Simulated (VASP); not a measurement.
Crystal: SnSe2.

```xyz
3
Lattice="0.0000 3.4069 3.4069 3.4069 0.0000 3.4069 3.4069 3.4069 0.0000" Properties=species:S:1:pos:R:3 pbc="T T T"
Sn    0.0000    0.0000    0.0000
Se    1.7034    1.7034    1.7034
Se    5.1103    5.1103    5.1103
```

Base run:

```yaml
Program: VASP 6.6.1
Functional: PBE
Potentials_or_basis: VASP PAW PBE potentials, release 64 (Sn_d, Se)
Cutoff: 500 eV
k_mesh: 6 × 6 × 6
Occupations: fermi-dirac, width 0.02 eV
Spin: no spin polarisation
```

Its results: band gap on the k mesh zero (bands 13 and 14 overlap by 1.76 eV); pressure 1.6 GPa.

Problem. The run is repeated on the same cell with these changes: functional from PBE to r2SCAN; cutoff from 500 eV to 550 eV. What comes out?

Solution. Band gap on the k mesh zero (bands 13 and 14 overlap by 1.82 eV); pressure 0.0 GPa.

Caveats: the structure was generated, so it needn't be the stable form of SnSe2; spin-orbit coupling is left out, which moves the levels of the heavy elements; the PAW data sets were made with another functional, which shifts forces and pressure a little (at least some runs).

Wall times with 3 atoms in the input: PBE single point, 34 s on one MPI rank of Intel Xeon 8481C; r2SCAN single point, 1.9 min on one MPI rank of Intel Xeon Platinum 8259CL (Skylake/Cascade Lake). Launch command: `mpirun -np 1 vasp_std > vasp.out`. This isn't a like-for-like benchmark. The hosts were shared with other jobs, which can slow a run.
